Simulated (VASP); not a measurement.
Input of a VASP 6.6.1 run:

Contents of INCAR:

```
PREC = Accurate ; ENCUT = 500
EDIFF = 1E-6 ; ISMEAR = 0
SIGMA = 0.01 ; LREAL = F
LASPH = T ; NELM = 120
ALGO = Normal ; ISIF = 2
LWAVE = F ; LCHARG = F
GGA = PE ; NBANDS = 16
GGA_COMPAT = F
```

KPOINTS

```
Automatic mesh
0
Gamma
  8 8 8
```

Contents of POSCAR:

```
InP
1.0
    0.0000000000      2.9537461080      2.9537461080
    2.9537461080      0.0000000000      2.9537461080
    2.9537461080      2.9537461080      0.0000000000
In P
1 1
Direct
    0.0000000000      0.0000000000      0.0000000000
    0.7500000005      0.7500000005      0.7500000005
```

Potentials or basis: VASP PAW PBE potentials, release 64 (In_d, P).

Command:

```bash
$ cat potpaw_PBE.64/In_d/POTCAR potpaw_PBE.64/P/POTCAR > POTCAR
$ mpirun -np 1 vasp_std > vasp.out
```

Problem. Estimate the band gap on the k mesh.

Solution. 0.58 eV.

Problem. Estimate the pressure.

Solution. 1.6 GPa.

Caveat: semilocal functionals underestimate gaps, and a narrow one can read as zero; spin-orbit coupling is left out, which moves the levels of the heavy elements.

Timing: the PBE single point behind this (2 atoms in its input) took 30 s (wall time) on one MPI rank of Intel Xeon 8481C. The host was shared with other jobs.
